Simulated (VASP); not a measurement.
# AlB2Sb3 (I-4m2) in VASP: a series of runs

Runs on AlB2Sb3. Level: PBE. Tasks: single point.

Everything below comes from runs of VASP 6.6.1. Logs are shortened: lines on timing, memory, paths and dates and some standing lists are left out, and cuts for length are marked.

### Step 1. The cell of the first run

Symmetry: I-4m2, No. 119, tetragonal system. The conventional cell has a = 3.919 Å, b = 3.919 Å, c = 17.096 Å, α = 90.00°, β = 90.00°, γ = 90.00°. Within 3.4 Å of Al (site symmetry -4m2) lie 4 Sb at 2.61 Å. B (site symmetry 2mm) has 4 Sb at 2.33 to 2.34 Å within 3.1 Å. Within 3.1 Å of Sb (site symmetry 2mm) lie 2 B at 2.34 Å and 2 Al at 2.61 Å. Sb (site symmetry -4m2) has 4 B at 2.33 Å within 3.1 Å.

### Step 2. Single point, PBE

INCAR reads:

```
PREC = Accurate
ENCUT = 500
EDIFF = 1E-6
ISMEAR = 0
SIGMA = 0.1
LREAL = F
LASPH = T
NELM = 120
ALGO = Normal
ISIF = 2
LWAVE = F
LCHARG = T
GGA = PE
LELF = T
LVHAR = T
NBANDS = 21
GGA_COMPAT = F
```

KPOINTS reads:

```
regular mesh
0
Gamma
  6 6 6
```

POSCAR reads:

```
AlB2Sb3
1.0
   -1.9594671925      1.9594671925      8.5478933235
    1.9594671925     -1.9594671925      8.5478933235
    1.9594671925      1.9594671925     -8.5478933235
Al B Sb
1 2 3
Direct
    0.0000000000      0.0000000000      0.0000000000
    0.6758766796      0.6758766796      0.0000000000
    0.3241233204      0.3241233204      0.0000000000
    0.1007217552      0.6007217552      0.5000000000
    0.3992782448      0.8992782448      0.5000000000
    0.7500000000      0.2500000000      0.5000000000
```

Potentials or basis: VASP PAW PBE potentials, release 64 (Al, B, Sb).

Launch:

```console
$ cat potpaw_PBE.64/Al/POTCAR potpaw_PBE.64/B/POTCAR potpaw_PBE.64/Sb/POTCAR > POTCAR
$ mpirun -np 1 vasp_std > vasp.out
```

OUTCAR:

```text
PREC = Accurate
   ENCUT = 500
   EDIFF = 1E-6
   ISMEAR = 0
   LREAL = F
   LASPH = T
   NELM = 120
   ISIF = 2
   GGA = PE

 ion  position               nearest neighbor table
   1  0.000  0.000  0.000-   4 2.61   5 2.61   4 2.61   5 2.61
   2  0.676  0.676  0.000-   6 2.33   6 2.33   4 2.34   4 2.34
   3  0.324  0.324  0.000-   6 2.33   6 2.33   5 2.34   5 2.34
   4  0.101  0.601  0.500-   2 2.34   2 2.34   1 2.61   1 2.61   6 3.77   6 3.77   6 3.77   6 3.77

   5  0.399  0.899  0.500-   3 2.34   3 2.34   1 2.61   1 2.61   6 3.77   6 3.77   6 3.77   6 3.77

   6  0.750  0.250  0.500-   3 2.33   2 2.33   3 2.33   2 2.33   4 3.77   5 3.77   5 3.77   5 3.77
                             4 3.77   5 3.77   4 3.77   4 3.77

  LATTYP: Found a body centered tetragonal cell.
 ALAT       =     3.9189343850
 C/A-ratio  =     4.3623559283

  Lattice vectors:

 A1 = (  -1.9594671925,   1.9594671925,   8.5478933235)
 A2 = (   1.9594671925,  -1.9594671925,   8.5478933235)
 A3 = (   1.9594671925,   1.9594671925,  -8.5478933235)

Analysis of symmetry for initial positions (statically):
=====================================================================
 Subroutine PRICEL returns:
 Original cell was already a primitive cell.

 Routine SETGRP: Setting up the symmetry group for a
 body centered tetragonal supercell.

 Subroutine GETGRP returns: Found  8 space group operations
 (whereof  8 operations were pure point group operations)
 out of a pool of 16 trial point group operations.

The static configuration has the point symmetry D_2d.

Analysis of symmetry for dynamics (positions and initial velocities):
=====================================================================
 Subroutine PRICEL returns:
 Original cell was already a primitive cell.

 Routine SETGRP: Setting up the symmetry group for a
 body centered tetragonal supercell.

 Subroutine GETGRP returns: Found  8 space group operations
 (whereof  8 operations were pure point group operations)
 out of a pool of 16 trial point group operations.

The dynamic configuration has the point symmetry D_2d.

 Subroutine INISYM returns: Found  8 space group operations
 (whereof  8 operations are pure point group operations),
 and found     1 'primitive' translations

[... 100 lines left out ...]
   ENCUT  =  500.0 eV  36.75 Ry    6.06 a.u.  16.38 16.38 16.38*2*pi/ulx,y,z
   NELM   =    120;   NELMIN=  2; NELMDL= -5     # of ELM steps
   EDIFF  = 0.1E-05   stopping-criterion for ELM
   LREAL  =      F    real-space projection
   EDIFFG = 0.1E-04   stopping-criterion for IOM
   NSW    =      0    number of steps for IOM
   IBRION =     -1    ionic relax: 0-MD 1-quasi-New 2-CG
   NFREE  =      0    steps in history (QN), initial steepest desc. (CG)
   ISIF   =      2    stress and relaxation
   ISYM   =      2    0-nonsym 1-usesym 2-fastsym
   POTIM  = 0.5000    time-step for ionic-motion
   TEBEG  =    0.0;   TEEND  =   0.0 temperature during run
   PSTRESS=    0.0 pullay stress
   NELECT =      24.0000    total number of electrons
   NUPDOWN=      -1.0000    fix difference up-down
   EMIN   =  10.00;   EMAX   =-10.00  energy-range for DOS
   EFERMI =   0.00;   METHOD = LEGACY
   ISMEAR =     0;   SIGMA  =   0.10  broadening in eV -4-tet -1-fermi 0-gaus
   EFERMI_NEDOS =   21; number of points for ismear=-14 and -15
   IALGO  =     38    algorithm
   IMIX   =      4    mixing-type and parameters
     AMIX     =   0.40;   BMIX     =  1.00
     AMIX_MAG =   1.60;   BMIX_MAG =  1.00
  volume/ion in A,a.u.               =      21.88       147.65
  Fermi-wavevector in a.u.,A,eV,Ry     =   0.929138  1.755816 11.745874  0.863297
  Thomas-Fermi vector in A             =   2.055389
   LORBIT       =      0    0 simple, 1 ext, 2 COOP (PROOUT), +10 PAW based schemes
   GGA     = PE    functional components
   LHFCALC =     F    Hartree Fock is set to
   AEXX    =    0.0000 exact exchange contribution
   IVDW    =     0    specifies the selected vdW correction
   LEPSILON=     F    determine dielectric tensor
   LRPA    =     F    only Hartree local field effects (RPA)
 non-spin polarized calculation
 Gauss-broadening in eV      SIGMA  =   0.10
  energy-cutoff  :      500.00
  volume of cell :      131.28
 maximum number of plane-waves:      3353
 NGX is ok and might be reduce to    70
   NGX = 33   NGY = 33   NGZ = 33

 number of electron      24.0000000 magnetization

 Free energy of the ion-electron system (eV)
  ---------------------------------------------------
  ext. energy  EPLUGINS =         0.00000000
  ---------------------------------------------------
  free energy    TOTEN  =       -27.49904989 eV

  energy without entropy =      -27.49890614  energy(sigma->0) =      -27.49897801

 E-fermi :   6.8815     XC(G=0):  -9.4543

 val. band max:        6.7417763238   @ k =   0.0000   0.0000   0.0000
 cond. band min:       7.0009133560   @ k =   0.0000   0.0000   0.0000
 fundamental gap:      0.2591370321
 Fermi energy:         6.8814695741

 k-point     1 :       0.0000    0.0000    0.0000
  band No.  band energies     occupation
      1      -6.2484      2.00000
      2      -4.6193      2.00000
      3      -3.8720      2.00000
      4       0.8672      2.00000
      5       1.3445      2.00000
      6       3.1266      2.00000
[... 565 lines left out ...]
     20      10.8254      0.00000
     21      11.7679      0.00000

 [... further k-points ...]

------------------------ aborting loop because EDIFF is reached ----------------------------------------

  FORCE on cell =-STRESS in cart. coord.  units (eV):
  Direction    XX          YY          ZZ          XY          YZ          ZX
  --------------------------------------------------------------------------------------
  -------------------------------------------------------------------------------------
  Total        0.4175414      0.4175414      0.4547036      0.0000000      0.0000000      0.0000000
  in kB        5.0958314      5.0958314      5.5493725      0.0000000      0.0000000      0.0000000
  external PRESSURE =       5.2470118 kB  Pullay stress =       0.0000000 kB

 VOLUME and BASIS-vectors are now :
 -----------------------------------------------------------------------------
  energy-cutoff  :      500.00
  volume of cell :      131.28
      direct lattice vectors                 reciprocal lattice vectors
    -1.959467193  1.959467193  8.547893324     0.000000000  0.255171407  0.058493945
     1.959467193 -1.959467193  8.547893324     0.255171407  0.000000000  0.058493945
     1.959467193  1.959467193 -8.547893324     0.255171407  0.255171407  0.000000000

 POSITION                                       TOTAL-FORCE (eV/Angst)
 -----------------------------------------------------------------------------------
      0.00000      0.00000      0.00000        -0.000000     -0.000000     -0.000000
      0.00000      0.00000     11.55464        -0.000000     -0.000000     -0.030974
      0.00000      0.00000      5.54114         0.000000      0.000000      0.030974
      1.95947      0.00000      1.72192         0.000000      0.000000      0.056430
      1.95947      0.00000      6.82598        -0.000000     -0.000000     -0.056430
      0.00000      1.95947      4.27395        -0.000000     -0.000000     -0.000000
 -----------------------------------------------------------------------------------
    total drift:                                0.000000     -0.000000      0.000000

  FREE ENERGIE OF THE ION-ELECTRON SYSTEM (eV)
  ---------------------------------------------------
  free  energy   TOTEN  =       -27.4990498882 eV

  energy  without entropy=      -27.4989061403  energy(sigma->0) =      -27.49897801
```

OSZICAR:

```text
N       E                     dE             d eps       ncg     rms          rms(c)
DAV:   1     0.870990136709E+02    0.87099E+02   -0.81004E+03  1260   0.868E+02
DAV:   2    -0.213892558668E+02   -0.10849E+03   -0.10473E+03  1529   0.154E+02
DAV:   3    -0.286956444296E+02   -0.73064E+01   -0.72186E+01  1626   0.422E+01
DAV:   4    -0.287988628676E+02   -0.10322E+00   -0.10306E+00  1578   0.538E+00
DAV:   5    -0.288003929651E+02   -0.15301E-02   -0.15300E-02  1613   0.722E-01    0.804E+00
DAV:   6    -0.275657399868E+02    0.12347E+01   -0.27525E+00  1522   0.754E+00    0.456E+00
DAV:   7    -0.275097780084E+02    0.55962E-01   -0.58027E-01  1527   0.360E+00    0.179E+00
DAV:   8    -0.274967768938E+02    0.13001E-01   -0.51936E-02  1622   0.125E+00    0.450E-01
DAV:   9    -0.274982372846E+02   -0.14604E-02   -0.76071E-03  1523   0.464E-01    0.166E-01
DAV:  10    -0.274988890961E+02   -0.65181E-03   -0.12527E-03  1658   0.178E-01    0.571E-02
DAV:  11    -0.274990440549E+02   -0.15496E-03   -0.27829E-04  1520   0.857E-02    0.270E-02
DAV:  12    -0.274990452248E+02   -0.11698E-05   -0.20565E-05  1551   0.234E-02    0.139E-02
DAV:  13    -0.274990493561E+02   -0.41313E-05   -0.20349E-05  1468   0.218E-02    0.850E-03
DAV:  14    -0.274990498882E+02   -0.53212E-06   -0.12337E-06  1255   0.609E-03
   1 F= -.27499050E+02 E0= -.27498978E+02  d E =-.143748E-03
```

stdout:

```text
POSCAR found type information on POSCAR AlB Sb
 POSCAR found :  3 types and       6 ions
 scaLAPACK will be used
 LDA part: xc-table for (Slater+PW92), standard interpolation
 POSCAR, INCAR and KPOINTS ok, starting setup
 FFT: planning ... GRIDC
 FFT: planning ... GRID_SOFT
 FFT: planning ... GRID
 WAVECAR not read
 entering main loop
```

It took 6.9 min on 1 thread of Intel Xeon (Emerald Rapids), shared host; peak memory 0.7 GiB.

Results:

| Item | Value |
| --- | --- |
| Free energy | -27.4990 eV |
| Pressure | 0.5 GPa |
| Largest force | 0.056 eV/Å |
| Band gap on the k mesh | 0.26 eV |

Forces in eV/Å, atoms in the order of the input:
```
Al   0.000  0.000  0.000
B    0.000  0.000 -0.031
B    0.000  0.000  0.031
Sb   0.000  0.000  0.056
Sb   0.000  0.000 -0.056
Sb   0.000  0.000  0.000
```

Caveat: semilocal functionals underestimate gaps, and a narrow one can read as zero; spin-orbit coupling is left out, which moves the levels of the heavy elements. A k mesh can miss the band edges.

### Step 3. Single point, PBE

INCAR reads:

```
  PREC = Accurate
  ENCUT = 500
  EDIFF = 1E-6
  ISMEAR = 0
  SIGMA = 0.2
  LREAL = False
  LASPH = True
  NELM = 120
  ALGO = Normal
  ISIF = 2
  LWAVE = False
  LCHARG = False
  GGA = PE
  NBANDS = 21
  GGA_COMPAT = False
```

KPOINTS reads:

```
Automatic mesh
0
Gamma
  6 6 6
```

POSCAR is that of step 2.

Potentials or basis: VASP PAW PBE potentials, release 64 (Al, B, Sb).

Launch:

```console
$ cat potpaw_PBE.64/Al/POTCAR potpaw_PBE.64/B/POTCAR potpaw_PBE.64/Sb/POTCAR > POTCAR
$ mpirun -np 1 vasp_std > vasp.out
```

Run time: 5.6 min. Hardware: 1 thread of Intel Xeon 8481C, shared host; peak memory 0.7 GiB.

It converged, with:

```
Free energy            : -27.4997 eV
Pressure               : 0.5 GPa
Largest force          : 0.064 eV/Å
Band gap on the k mesh : 0.26 eV
```

Forces on the atoms (eV/Å):
```
Al   0.000  0.000  0.000
B    0.000  0.000 -0.033
B    0.000  0.000  0.033
Sb   0.000  0.000  0.064
Sb   0.000  0.000 -0.064
Sb   0.000  0.000  0.000
```

Levels at points of the mesh, in eV from the valence-band top:
```tsv
k point	band 9	band 10	band 11	band 12	band 13	band 14	band 15	band 16
(0.00, 0.00, 0.00)	-2.51	-0.54	0.00	0.00	0.26	0.41	1.16	1.57
(0.50, 0.00, 0.00)	-2.39	-2.27	-1.83	-0.60	0.55	1.48	2.57	2.69
(0.50, 0.50, 0.00)	-4.19	-4.03	-3.44	-3.39	0.46	0.70	1.95	2.00
(0.50, 0.50, 0.50)	-2.13	-2.13	-0.66	-0.66	0.38	0.53	1.25	1.48
```

Caveat: semilocal functionals underestimate gaps, and a narrow one can read as zero; spin-orbit coupling is left out, which moves the levels of the heavy elements. A k mesh can miss the band edges.
